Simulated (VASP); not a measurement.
# WS2 (P6_3/mmc) in VASP: a series of runs

The runs below take WS2 through single point, relaxation of shape and atoms at fixed volume, with PBE+D3(BJ).

Everything below comes from runs of VASP 6.6.1. Logs are shortened: lines on timing, memory, paths and dates and some standing lists are left out, and cuts for length are marked.

### Step 1. The cell of the first run

Symmetry: P6_3/mmc, No. 194, hexagonal system. Conventional cell: a = 3.173 Å, b = 3.173 Å, c = 12.711 Å, α = 90.00°, β = 90.00°, γ = 120.00°. Within 3.2 Å of W (site symmetry -6m2) lie 6 S at 2.41 Å and 6 W at 3.17 Å. S (site symmetry 3m) has 3 W at 2.41 Å and 7 S at 3.15 to 3.17 Å within 3.2 Å.

### Step 2. Single point, PBE+D3(BJ) (volume scaled by 1.06, then relaxed in part)

Contents of INCAR:

```
PREC     = Accurate       # precision mode
ENCUT    = 520            # plane-wave cutoff, eV
EDIFF    = 1E-6           # SCF threshold, eV
ISMEAR   = 0              # smearing method
SIGMA    = 0.02           # smearing width, eV
LREAL    = False          # projectors in reciprocal space
LASPH    = True           # aspherical terms in the spheres
NELM     = 60             # most SCF steps
ALGO     = Normal         # electronic algorithm
ISIF     = 2              # what is computed and relaxed
LWAVE    = False          # write WAVECAR
LCHARG   = True           # write CHGCAR
GGA      = PE             # functional
IVDW     = 12             # dispersion correction
LELF     = True           # ELF
LVHAR    = True         
NBANDS   = 35             # bands
```

Contents of KPOINTS:

```
regular mesh
0
Gamma
  12 12 4
```

Contents of POSCAR:

```
WS2
1.0
    3.1731105919      0.0000000000      0.0000000000
   -1.5865552960      2.7479943816      0.0000000000
    0.0000000000      0.0000000000     12.7106787064
W S
2 4
Direct
    0.3333333333      0.6666666667      0.7500000000
    0.6666666667      0.3333333333      0.2500000000
    0.3333333333      0.6666666667      0.1262604314
    0.6666666667      0.3333333333      0.6262604314
    0.3333333333      0.6666666667      0.3737395686
    0.6666666667      0.3333333333      0.8737395686
```

Potentials or basis: VASP PAW PBE potentials, release 64 (W_sv, S).

On the command line:

```sh
> cat potpaw_PBE.64/W_sv/POTCAR potpaw_PBE.64/S/POTCAR > POTCAR
> mpirun -np 1 vasp_std > vasp.out
```

OUTCAR:

```text
PREC = Accurate
   ENCUT = 520
   EDIFF = 1E-6
   ISMEAR = 0
   LREAL = False
   LASPH = True
   NELM = 60
   ISIF = 2
   GGA = PE
   IVDW = 12
 IVDW          = 12

 ion  position               nearest neighbor table
   1  0.333  0.667  0.750-   4 2.41   6 2.41   4 2.41   6 2.41   4 2.41   6 2.41
   2  0.667  0.333  0.250-   3 2.41   5 2.41   3 2.41   5 2.41   3 2.41   5 2.41
   3  0.333  0.667  0.126-   2 2.41   2 2.41   2 2.41
   4  0.667  0.333  0.626-   1 2.41   1 2.41   1 2.41
   5  0.333  0.667  0.374-   2 2.41   2 2.41   2 2.41
   6  0.667  0.333  0.874-   1 2.41   1 2.41   1 2.41

  LATTYP: Found a hexagonal cell.
 ALAT       =     3.1731105919
 C/A-ratio  =     4.0057471488

  Lattice vectors:

 A1 = (   3.1731105919,   0.0000000000,   0.0000000000)
 A2 = (  -1.5865552960,   2.7479943816,   0.0000000000)
 A3 = (   0.0000000000,   0.0000000000,  12.7106787064)

Analysis of symmetry for initial positions (statically):
=====================================================================
 Subroutine PRICEL returns:
 Original cell was already a primitive cell.

 Routine SETGRP: Setting up the symmetry group for a
 hexagonal supercell.

 Subroutine GETGRP returns: Found 24 space group operations
 (whereof 12 operations were pure point group operations)
 out of a pool of 24 trial point group operations.

The static configuration has the point symmetry D_3d.
 The point group associated with its full space group is D_6h.

Analysis of symmetry for dynamics (positions and initial velocities):
=====================================================================
 Subroutine PRICEL returns:
 Original cell was already a primitive cell.

 Routine SETGRP: Setting up the symmetry group for a
 hexagonal supercell.

 Subroutine GETGRP returns: Found 24 space group operations
 (whereof 12 operations were pure point group operations)
 out of a pool of 24 trial point group operations.

The dynamic configuration has the point symmetry D_3d.
 The point group associated with its full space group is D_6h.

 Subroutine INISYM returns: Found 24 space group operations
 (whereof 12 operations are pure point group operations),
 and found     1 'primitive' translations

----------------------------------------------------------------------------------------

                                     Primitive cell

  volume of cell :     110.8332

  direct lattice vectors                    reciprocal lattice vectors
     3.173110592  0.000000000  0.000000000     0.315148171  0.181950881  0.000000000
    -1.586555296  2.747994382  0.000000000     0.000000000  0.363901763  0.000000000
     0.000000000  0.000000000 12.710678706     0.000000000  0.000000000  0.078674005

  length of vectors
     3.173110592  3.173110592 12.710678706     0.363901763  0.363901763  0.078674005

  position of ions in fractional coordinates (direct lattice)
     0.333333333  0.666666667  0.750000000
     0.666666667  0.333333333  0.250000000
     0.333333333  0.666666667  0.126260431
     0.666666667  0.333333333  0.626260431
     0.333333333  0.666666667  0.373739569
     0.666666667  0.333333333  0.873739569

  ion indices of the primitive-cell ions
   primitive index   ion index
                 1           1
                 2           2
                 3           3
                 4           4
                 5           5
                 6           6

----------------------------------------------------------------------------------------

 KPOINTS: regular mesh

Automatic generation of k-mesh.
 Grid dimensions read from file:
 generate k-points for:   12   12    4

 Generating k-lattice:

  Cartesian coordinates                     Fractional coordinates (reciprocal lattice)
     0.026262348  0.015162573  0.000000000     0.083333333  0.000000000  0.000000000
     0.000000000  0.030325147  0.000000000     0.000000000  0.083333333  0.000000000
     0.000000000  0.000000000  0.019668501     0.000000000  0.000000000  0.250000000

  Length of vectors
     0.030325147  0.030325147  0.019668501

  Shift w.r.t. Gamma in fractional coordinates (k-lattice)
     0.000000000  0.000000000  0.000000000

 Subroutine IBZKPT returns following result:
 ===========================================

 Found     57 irreducible k-points:

 Following reciprocal coordinates:
            Coordinates               Weight
  0.000000  0.000000  0.000000      1.000000
  0.083333  0.000000  0.000000      6.000000
  0.166667  0.000000  0.000000      6.000000
  0.250000 -0.000000  0.000000      6.000000
  0.333333 -0.000000  0.000000      6.000000
  0.416667  0.000000  0.000000      6.000000
[... 16 lines left out ...]
  0.250000 -0.000000  0.250000     12.000000
  0.333333 -0.000000  0.250000     12.000000
 [... further k-points ...]
   k-points           NKPTS =     57   k-points in BZ     NKDIM =     57   number of bands    NBANDS=     35
   number of dos      NEDOS =    301   number of ions     NIONS =      6
   total plane-waves  NPLWV =  55296
   dimension x,y,z NGX =    24 NGY =   24 NGZ =   96
   dimension x,y,z NGXF=    48 NGYF=   48 NGZF=  192
   ions per type =               2   4
   NGX,Y,Z   is equivalent  to a cutoff of  12.57, 12.57, 12.56 a.u.
   NGXF,Y,Z  is equivalent  to a cutoff of  25.15, 25.15, 25.11 a.u.
 SYSTEM =  unknown system
   PREC   = accura    normal or accurate (medium, high low for compatibility)
   ISTART =      0    job   : 0-new  1-cont  2-samecut
   ICHARG =      2    charge: 1-file 2-atom 10-const
   ISPIN  =      1    spin polarized calculation?
   LNONCOLLINEAR =      F non collinear calculations
   LSORBIT =      F    spin-orbit coupling
   LASPH  =      T    aspherical Exc in radial PAW
   ENCUT  =  520.0 eV  38.22 Ry    6.18 a.u.   5.90  5.90 23.63*2*pi/ulx,y,z
   NELM   =     60;   NELMIN=  2; NELMDL= -5     # of ELM steps
   EDIFF  = 0.1E-05   stopping-criterion for ELM
   LREAL  =      F    real-space projection
   EDIFFG = 0.1E-04   stopping-criterion for IOM
   NSW    =      0    number of steps for IOM
   IBRION =     -1    ionic relax: 0-MD 1-quasi-New 2-CG
   NFREE  =      0    steps in history (QN), initial steepest desc. (CG)
   ISIF   =      2    stress and relaxation
   ISYM   =      2    0-nonsym 1-usesym 2-fastsym
   POTIM  = 0.5000    time-step for ionic-motion
   TEBEG  =    0.0;   TEEND  =   0.0 temperature during run
   PSTRESS=    0.0 pullay stress
   NELECT =      52.0000    total number of electrons
   NUPDOWN=      -1.0000    fix difference up-down
   EMIN   =  10.00;   EMAX   =-10.00  energy-range for DOS
   EFERMI =   0.00;   METHOD = LEGACY
   ISMEAR =     0;   SIGMA  =   0.02  broadening in eV -4-tet -1-fermi 0-gaus
   EFERMI_NEDOS =   21; number of points for ismear=-14 and -15
   IALGO  =     38    algorithm
   IMIX   =      4    mixing-type and parameters
     AMIX     =   0.40;   BMIX     =  1.00
     AMIX_MAG =   1.60;   BMIX_MAG =  1.00
  volume/ion in A,a.u.               =      18.47       124.66
  Fermi-wavevector in a.u.,A,eV,Ry     =   1.272094  2.403910 22.017277  1.618224
  Thomas-Fermi vector in A             =   2.404992
   LORBIT       =      0    0 simple, 1 ext, 2 COOP (PROOUT), +10 PAW based schemes
   GGA     = PE    functional components
   LHFCALC =     F    Hartree Fock is set to
   AEXX    =    0.0000 exact exchange contribution
   IVDW    =    12    specifies the selected vdW correction
   LEPSILON=     F    determine dielectric tensor
   LRPA    =     F    only Hartree local field effects (RPA)
 non-spin polarized calculation
 Gauss-broadening in eV      SIGMA  =   0.02
  energy-cutoff  :      520.00
  volume of cell :      110.83
 maximum number of plane-waves:      3016
 NGX is ok and might be reduce to    24
   NGX = 11   NGY = 11   NGZ = 47

 number of electron      51.9999996 magnetization

 Free energy of the ion-electron system (eV)
  ---------------------------------------------------
  ext. energy  EPLUGINS =         0.00000000
  ---------------------------------------------------
  free energy    TOTEN  =       -47.30211036 eV

  energy without entropy =      -47.30211036  energy(sigma->0) =      -47.30211036

 E-fermi :   7.1984     XC(G=0): -10.6864

 val. band max:        6.8718563430   @ k =   0.0000   0.0000   0.0000
 cond. band min:       8.0115952589   @ k =   0.1667   0.1667   0.0000
 fundamental gap:      1.1397389160
 Fermi energy:         7.1983868577

 k-point     1 :       0.0000    0.0000    0.0000
  band No.  band energies     occupation
      1     -67.6677      2.00000
      2     -67.6676      2.00000
      3     -31.9085      2.00000
      4     -31.9085      2.00000
      5     -31.7496      2.00000
      6     -31.7496      2.00000
[... 27 lines left out ...]
     34       9.4492      0.00000
     35      11.6281      0.00000

 k-point     2 :       0.0833    0.0000    0.0000
  band No.  band energies     occupation
      1     -67.6665      2.00000
      2     -67.6665      2.00000
      3     -31.9043      2.00000
      4     -31.9043      2.00000
      5     -31.7731      2.00000
      6     -31.7731      2.00000
[... 27 lines left out ...]
     34       9.4797      0.00000
     35      12.1599      0.00000

 k-point     3 :       0.1667    0.0000    0.0000
  band No.  band energies     occupation
      1     -67.6633      2.00000
      2     -67.6633      2.00000
      3     -31.8928      2.00000
      4     -31.8928      2.00000
      5     -31.8366      2.00000
      6     -31.8366      2.00000
[... 27 lines left out ...]
     34       9.9975      0.00000
     35      13.2027      0.00000
[... 723 lines left out ...]
 k-point    23 :       0.2500   -0.0000    0.2500
  band No.  band energies     occupation
      1     -67.6590      2.00000
      2     -67.6589      2.00000
      3     -31.9223      2.00000
      4     -31.9223      2.00000
      5     -31.8771      2.00000
      6     -31.8771      2.00000
[... 27 lines left out ...]
     34      10.5185      0.00000
     35      13.6036      0.00000

 k-point    24 :       0.3333   -0.0000    0.2500
  band No.  band energies     occupation
      1     -67.6546      2.00000
      2     -67.6546      2.00000
      3     -32.0067      2.00000
      4     -32.0067      2.00000
      5     -31.8613      2.00000
      6     -31.8613      2.00000
[... 27 lines left out ...]
     34      10.9096      0.00000
     35      12.8083      0.00000

 [... further k-points ...]

------------------------ aborting loop because EDIFF is reached ----------------------------------------

 Edisp (eV)   -2.45378

 E8    (eV) :    -1.0306

  FORCE on cell =-STRESS in cart. coord.  units (eV):
  Direction    XX          YY          ZZ          XY          YZ          ZX
  --------------------------------------------------------------------------------------
  -------------------------------------------------------------------------------------
  Total      -1.39380    -1.39380    -1.38437     0.00000    -0.00000    -0.00000
  in kB     -20.14850   -20.14850   -20.01205     0.00000    -0.00000    -0.00000
  external pressure =      -20.10 kB  Pullay stress =        0.00 kB

 VOLUME and BASIS-vectors are now :
 -----------------------------------------------------------------------------
  energy-cutoff  :      520.00
  volume of cell :      110.83
      direct lattice vectors                 reciprocal lattice vectors
     3.173110592  0.000000000  0.000000000     0.315148171  0.181950881  0.000000000
    -1.586555296  2.747994382  0.000000000     0.000000000  0.363901763  0.000000000
     0.000000000  0.000000000 12.710678706     0.000000000  0.000000000  0.078674005

 POSITION                                       TOTAL-FORCE (eV/Angst)
 -----------------------------------------------------------------------------------
     -0.00000      1.83200      9.53301         0.000000     -0.000000      0.000000
      1.58656      0.91600      3.17767         0.000000      0.000000      0.000000
     -0.00000      1.83200      1.60486        -0.000000      0.000000     -0.002534
      1.58656      0.91600      7.96020        -0.000000      0.000000     -0.002534
     -0.00000      1.83200      4.75048         0.000000      0.000000      0.002534
      1.58656      0.91600     11.10582        -0.000000      0.000000      0.002534
 -----------------------------------------------------------------------------------
    total drift:                                0.000000     -0.000000      0.000000

  FREE ENERGIE OF THE ION-ELECTRON SYSTEM (eV)
  ---------------------------------------------------
  free  energy   TOTEN  =       -49.7558906844 eV

  energy  without entropy=      -49.7558906844  energy(sigma->0) =      -49.75589068
```

Wall time 2.3 min (1 thread of Intel Xeon Platinum 8488C (Sapphire Rapids), shared host); peak memory 0.33 GiB.

What came out:

| Property | Result |
| --- | --- |
| Free energy | -49.7559 eV |
| Pressure | -2.0 GPa |
| Band gap on the k mesh | 1.14 eV, indirect (least direct gap 1.80 eV) |
| Dispersion energy per atom | -0.409 eV |

Forces on the atoms (eV/Å):
```
W    0.000  0.000  0.000
W    0.000  0.000  0.000
S    0.000  0.000 -0.003
S    0.000  0.000 -0.003
S    0.000  0.000  0.003
S    0.000  0.000  0.003
```

Levels at points of the mesh, in eV from the valence-band top:
```
           k point  band 23  band 24  band 25  band 26  band 27  band 28  band 29  band 30
(0.00, 0.00, 0.00)    -2.10    -1.63    -1.03     0.00     2.37     2.37     2.38     2.38
(0.50, 0.00, 0.00)    -1.85    -1.71    -1.55    -1.42     2.36     2.39     2.69     2.91
(0.00, 0.00, 0.50)    -2.12    -2.12    -0.30    -0.30     2.37     2.37     2.37     2.37
(0.50, 0.00, 0.50)    -1.78    -1.78    -1.48    -1.48     2.37     2.37     2.81     2.81
```

Caveat: the cell differs from its parent crystal (volume scaled by 1.06, then relaxed in part); spin-orbit coupling is left out, which moves the levels of the heavy elements. A k mesh can miss the band edges.

### Step 3. Single point, PBE+D3(BJ) (volume scaled by 1.10, then relaxed in part)

Contents of INCAR:

```
PREC     = Accurate       # precision mode
ENCUT    = 520            # plane-wave cutoff, eV
EDIFF    = 1E-7           # SCF threshold, eV
ISMEAR   = 0              # smearing method
SIGMA    = 0.02           # smearing width, eV
LREAL    = F              # projectors in reciprocal space
LASPH    = T              # aspherical terms in the spheres
NELM     = 80             # most SCF steps
ALGO     = Normal         # electronic algorithm
ISIF     = 2              # what is computed and relaxed
LWAVE    = F              # write WAVECAR
LCHARG   = F              # write CHGCAR
GGA      = PE             # functional
IVDW     = 12             # dispersion correction
NBANDS   = 35             # bands
```

KPOINTS is that of step 2.

Contents of POSCAR:

```
WS2
1.0
    3.1788796021      0.0000000000      0.0000000000
   -1.5894398011      2.7529904910      0.0000000000
    0.0000000000      0.0000000000     13.1424949616
W S
2 4
Direct
    0.3333333333      0.6666666667      0.7500000000
    0.6666666667      0.3333333333      0.2500000000
    0.3333333333      0.6666666667      0.1303717305
    0.6666666667      0.3333333333      0.6303717305
    0.3333333333      0.6666666667      0.3696282695
    0.6666666667      0.3333333333      0.8696282695
```

Potentials or basis: VASP PAW PBE potentials, release 64 (W_sv, S).

On the command line:

```sh
> cat potpaw_PBE.64/W_sv/POTCAR potpaw_PBE.64/S/POTCAR > POTCAR
> mpirun -np 1 vasp_std > vasp.out
```

It took 3.1 min on 1 thread of Intel Xeon Platinum 8488C (Sapphire Rapids), shared host; peak memory 0.34 GiB.

The run converged. Its results:

```yaml
Free_energy: -49.6975 eV
Pressure: -2.5 GPa
Band_gap_on_the_k_mesh: 1.29 eV, indirect (least direct gap 1.80 eV)
Dispersion_energy_per_atom: -0.394 eV
```

Forces in eV/Å, atoms in the order of the input:
```
W    0.000  0.000  0.000
W    0.000  0.000  0.000
S    0.000  0.000 -0.003
S    0.000  0.000 -0.003
S    0.000  0.000  0.003
S    0.000  0.000  0.003
```

Levels at points of the mesh, in eV from the valence-band top:
```
           k point  band 22  band 23  band 24  band 25  band 26  band 27  band 28  band 29  band 30  band 31
(0.00, 0.00, 0.00)    -2.02    -2.02    -1.75    -0.87     0.00     2.46     2.46     2.46     2.46     2.57
(0.50, 0.00, 0.00)    -2.56    -1.73    -1.65    -1.42    -1.33     2.44     2.46     2.79     2.96     3.36
(0.00, 0.00, 0.50)    -2.03    -2.03    -2.03    -0.29    -0.29     2.46     2.46     2.46     2.46     2.61
(0.50, 0.00, 0.50)    -2.61    -1.69    -1.69    -1.37    -1.37     2.45     2.45     2.89     2.89     3.60
```

Caveat: the cell differs from its parent crystal (volume scaled by 1.10, then relaxed in part); spin-orbit coupling is left out, which moves the levels of the heavy elements.

### Step 4. Relaxation of shape and atoms at fixed volume, PBE+D3(BJ) (volume scaled by 0.88)

Contents of INCAR:

```
PREC = Accurate
ENCUT = 600
EDIFF = 1E-7
ISMEAR = 0
SIGMA = 0.02
LREAL = F
LASPH = T
NELM = 60
ALGO = Normal
ISIF = 4
LWAVE = F
LCHARG = F
GGA = PE
IVDW = 12
IBRION = 2
NSW = 50
EDIFFG = -0.01
```

Contents of KPOINTS:

```
Automatic mesh
0
Gamma
  12 12 4
```

Contents of POSCAR:

```
WS2
1.0
    3.0626371950      0.0000000000      0.0000000000
   -1.5313185975      2.6523216135      0.0000000000
    0.0000000000      0.0000000000     11.3272597647
W S
2 4
Direct
    0.3333333333      0.6666666667      0.7500000000
    0.6666666667      0.3333333333      0.2500000000
    0.3333333333      0.6666666667      0.1120581285
    0.6666666667      0.3333333333      0.6120581285
    0.3333333333      0.6666666667      0.3879418715
    0.6666666667      0.3333333333      0.8879418715
```

On the command line:

```sh
> cat potpaw_PBE.64/W_sv/POTCAR potpaw_PBE.64/S/POTCAR > POTCAR
> mpirun -np 1 vasp_std > vasp.out
```

Run time: 7.3 min. Hardware: 1 thread of Intel Xeon Platinum 8488C (Sapphire Rapids), shared host; peak memory 0.33 GiB.

The run converged. Its results:

| Item | Value |
| --- | --- |
| Free energy | -49.4189 eV |
| Energy gained by relaxing | 5.6 meV/atom |
| Ionic steps | 5 |
| Pressure after relaxing | 11.8 GPa |
| Largest force after relaxing | 0.003 eV/Å |
| Band gap on the k mesh | 0.39 eV, indirect (least direct gap 1.72 eV) |
| Dispersion energy per atom | -0.500 eV |

Forces on the atoms (eV/Å):
```
W    0.000  0.000  0.000
W    0.000  0.000  0.000
S    0.000  0.000 -0.003
S    0.000  0.000 -0.003
S    0.000  0.000  0.003
S    0.000  0.000  0.003
```

The path:
```
step  energy change (eV)  largest force (eV/Å)  pressure (GPa)  volume (Å³)
   1              0.0000                0.6212           15.29        92.01
   2             -0.0239                0.1709           11.34        92.01
   3             -0.0277                0.0380           12.37        92.01
   4             -0.0333                0.0093           11.91        92.01
   5             -0.0335                0.0030           11.82        92.01
```

Final structure:
```
CELL_PARAMETERS angstrom
3.07087 0.00000 0.00000
-1.53544 2.65945 0.00000
0.00000 0.00000 11.26660
ATOMIC_POSITIONS crystal
W 0.33333 0.66667 0.75000
W 0.66667 0.33333 0.25000
S 0.33333 0.66667 0.10955
S 0.66667 0.33333 0.60955
S 0.33333 0.66667 0.39045
S 0.66667 0.33333 0.89045
```

Levels at points of the mesh, in eV from the valence-band top:
```
           k point  band 22  band 23  band 24  band 25  band 26  band 27  band 28  band 29  band 30  band 31
(0.00, 0.00, 0.00)    -2.31    -2.31    -1.92    -0.97     0.00     1.93     1.93     2.14     2.14     2.16
(0.50, 0.00, 0.00)    -3.12    -2.43    -2.32    -1.87    -1.76     2.27     2.37     2.47     2.88     3.05
(0.00, 0.00, 0.50)    -2.41    -2.41    -2.41    -0.26    -0.26     2.04     2.04     2.04     2.04     2.33
(0.50, 0.00, 0.50)    -3.51    -2.10    -2.10    -2.04    -2.04     2.40     2.40     2.73     2.73     3.31
```

Caveat: the cell differs from its parent crystal (volume scaled by 0.88); spin-orbit coupling is left out, which moves the levels of the heavy elements. A k mesh can miss the band edges.

[end of part 1 of 2]
